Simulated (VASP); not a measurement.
A run of VASP 6.6.1 is set up as follows.

The input INCAR:

```
SYSTEM = GdN
ALGO = Normal
EDIFF = 1E-6
ENCUT = 600
GGA = PE
GGA_COMPAT = .FALSE.
ISIF = 2
ISMEAR = 0
ISPIN = 2
LASPH = .TRUE.
LCHARG = .FALSE.
LDAU = .TRUE.
LDAUJ = 0 0
LDAUL = 3 -1
LDAUPRINT = 1
LDAUTYPE = 2
LDAUU = 6 0
LMAXMIX = 6
LORBIT = 11
LREAL = .FALSE.
LWAVE = .FALSE.
MAGMOM = 7 0
NBANDS = 22
NELM = 200
PREC = Accurate
SIGMA = 0.05
```

KPOINTS

```
k-points
0
G
  5 5 5
  0 0 0
```

POSCAR

```
GdN
1.0
    0.0000000000      2.5078015361      2.5078015361
    2.5078015361      0.0000000000      2.5078015361
    2.5078015361      2.5078015361      0.0000000000
Gd N
1 1
Direct
    0.5000000000      0.5000000000      0.5000000000
    0.0000000000      0.0000000000      0.0000000000
```

Potentials or basis: VASP PAW PBE potentials, release 64 (Gd, N).

Command:

```bash
$ cat potpaw_PBE.64/Gd/POTCAR potpaw_PBE.64/N/POTCAR > POTCAR
$ mpirun -np 1 vasp_std > vasp.out
```

(1) What does it give for the site moments?

(2) Predict the net moment.

(3) What does it give for the pressure?

(4) Estimate the band gap on the k mesh.

## Answers

(1) Gd +6.87; N -0.12 μB.

(2) 7.00 μB per cell.

(3) -0.6 GPa.

(4) zero (filled and empty bands overlap).

Caveat: the k points lie up to 0.43 Å⁻¹ apart; spin-orbit coupling is left out, which moves the levels of the heavy elements; a cell with one magnetic atom can't hold antiferromagnetic order, which such compounds often take.

Timing: the PBE+U single point behind this (2 atoms in its input) needed 32 s (wall time) on one MPI rank of Intel Xeon 8481C. The host was shared with other jobs, which can slow a run.
